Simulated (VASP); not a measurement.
Write the native input for VASP 6.6.1 that does the following.

```
Task                   : single point
Functional             : PBE
Dispersion             : D3(BJ)
Potentials or basis    : VASP PAW PBE potentials, release 64 (Ge_d, S)
Cutoff                 : 520 eV
k mesh                 : 6 × 6 × 2
Occupations            : gaussian, width 0.1 eV
Spin                   : no spin polarisation
Dipole correction      : no
Further INCAR settings : ALGO = Normal; EDIFF = 1e-06; NBANDS = 42
```

The structure of Ge3S4 lies in POSCAR:

```
Ge3S4
1.0
    3.5981786193      0.0000000000      0.0000000000
   -1.7990893097      3.1161140917      0.0000000000
    0.0000000000      0.0000000000     14.2397781742
Ge S
3 4
Direct
    0.6666666667      0.3333333333      0.2245462466
    0.0000000000      0.0000000000      0.5000000000
    0.3333333333      0.6666666667      0.7754537534
    0.3333333333      0.6666666667      0.9195037288
    0.6666666667      0.3333333333      0.0804962712
    0.0000000000      0.0000000000      0.3153518147
    0.0000000000      0.0000000000      0.6846481853
```

One way to write it, as run:

INCAR

```
SYSTEM = Ge3S4
PREC = Accurate ; ENCUT = 520
EDIFF = 1E-6 ; ISMEAR = 0
SIGMA = 0.1 ; LREAL = .False.
LASPH = .True. ; NELM = 100
ALGO = Normal ; ISIF = 2
LWAVE = .False. ; LCHARG = .False.
GGA = PE ; IVDW = 12
NBANDS = 42
```

KPOINTS

```
Automatic mesh
0
Gamma
  6 6 2
  0 0 0
```

Potentials or basis: VASP PAW PBE potentials, release 64 (Ge_d, S).

Run with:

```bash
$ cat potpaw_PBE.64/Ge_d/POTCAR potpaw_PBE.64/S/POTCAR > POTCAR
$ mpirun -np 1 vasp_std > vasp.out
```

Results of the run:

```yaml
Pressure: -0.1 GPa
Largest_force: 0.095 eV/Å
Band_gap_on_the_k_mesh: zero (bands 33 and 34 overlap by 1.53 eV)
Dispersion_energy_per_atom: -0.301 eV
```

Run time: 69 s on 1 thread of AMD EPYC 9R45 96-Core Processor (Zen 5), on a shared host, peak memory 0.27 GiB.
